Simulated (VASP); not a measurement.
Input of a VASP 6.6.1 run:

Contents of INCAR:

```
PREC = Accurate
ENCUT = 520
EDIFF = 1E-6
ISMEAR = 0
SIGMA = 0.05
LREAL = F
LASPH = T
NELM = 100
ALGO = Normal
ISIF = 2
LWAVE = F
LCHARG = F
GGA = PE
NBANDS = 24
```

File KPOINTS:

```
regular mesh
0
Gamma
  6 6 6
```

POSCAR

```
KCl
1.0
    0.0000000000     -3.2642653931     -3.0408210282
   -3.2642653931      0.0000000000     -3.0408210282
    3.2642653931      3.2642653931     -6.0816420564
K Cl
2 2
Direct
    0.0000000000      0.0000000000      0.0000000000
    0.5000000000      0.5000000000      0.5000000000
    0.7500000000      0.7500000000      0.7500000000
    0.2500000000      0.2500000000      0.2500000000
```

Potentials or basis: VASP PAW PBE potentials, release 64 (K_sv, Cl).

The run is started by

```sh
$ cat potpaw_PBE.64/K_sv/POTCAR potpaw_PBE.64/Cl/POTCAR > POTCAR
$ mpirun -np 1 vasp_std > vasp.out
```

Task: Estimate the band gap on the k mesh.

Result: 5.01 eV.

Task: What does it give for the pressure?

Result: 0.3 GPa.

Stress tensor (GPa, compression positive):
```
-0.55  0.00  0.00
 0.00 -0.55  0.00
 0.00  0.00  2.04
```

A k mesh can miss the band edges.

Timing: the PBE single point behind this (4 atoms in its input) took 1.9 min (wall time) on one MPI rank of Intel Xeon Platinum 8488C (Sapphire Rapids). The host was shared with other jobs.
